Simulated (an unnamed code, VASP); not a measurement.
Two plane-wave programs on Ti12Si

```
Ti Si
1.0
     5.70996    0.00000    0.00000
    -2.85498    4.94497    0.00000
     0.00000    0.00000   21.59326
Ti Si
12 1
Direct
  0.33333 0.16667 0.18524
  0.33333 0.66667 0.18524
  0.83333 0.16667 0.18524
  0.83333 0.66667 0.18524
  0.16667 0.33333 0.28944
  0.16667 0.83333 0.28944
  0.66667 0.33333 0.28944
  0.66667 0.83333 0.28944
  0.00000 0.00000 0.39333
  0.00000 0.50000 0.39333
  0.50000 0.00000 0.39333
  0.50000 0.50000 0.39333
  0.16667 0.33333 0.50911
```

Alike in both runs: task single point; functional PBE; dispersion D3(BJ); k mesh 6 × 6 × 1; occupations gaussian, width 0.1 eV; no spin polarisation.

|  | VASP | unnamed code |
| --- | --- | --- |
| version | VASP 6.6.1 | unnamed code |
| potentials or method | VASP PAW PBE potentials, release 64 (Ti_sv, Si) | scalar-relativistic, plane waves, PAW |
| plane-wave cutoff (eV) | 520 | 420 |
| valence electrons in the cell | 148 | 148 |

|  | VASP | unnamed code | unnamed code less VASP |
| --- | --- | --- | --- |
| gap on the k mesh at the Fermi level (eV) | none | none | - |
| rms of the force components (eV/Å) | 0.487 | 0.484 | -0.0027 |

Atom by atom the forces differ by 0.008 eV/Å (rms over components). A gap of «none» marks a metal or a gap that the smearing closes.

Time and hardware:

|  | VASP | unnamed code |
| --- | --- | --- |
| wall time | not given | 7.2 s |
| run on | 1 core | 2 threads |
| processor | Intel Xeon Platinum 8559C (Emerald Rapids) | AMD EPYC 9R45 (Zen 5) |
| launch command | `mpirun -np 1 vasp_std > vasp.out` | `dft run input.yaml --threads 2 --pin off --max-ram 6144MiB --backend cpu --events-out ev --progress --plain --runs-dir out` |

Each run was timed once on a host shared with other jobs, which can slow it. A run may also have computed things that aren't shown. The unnamed code was a development build.
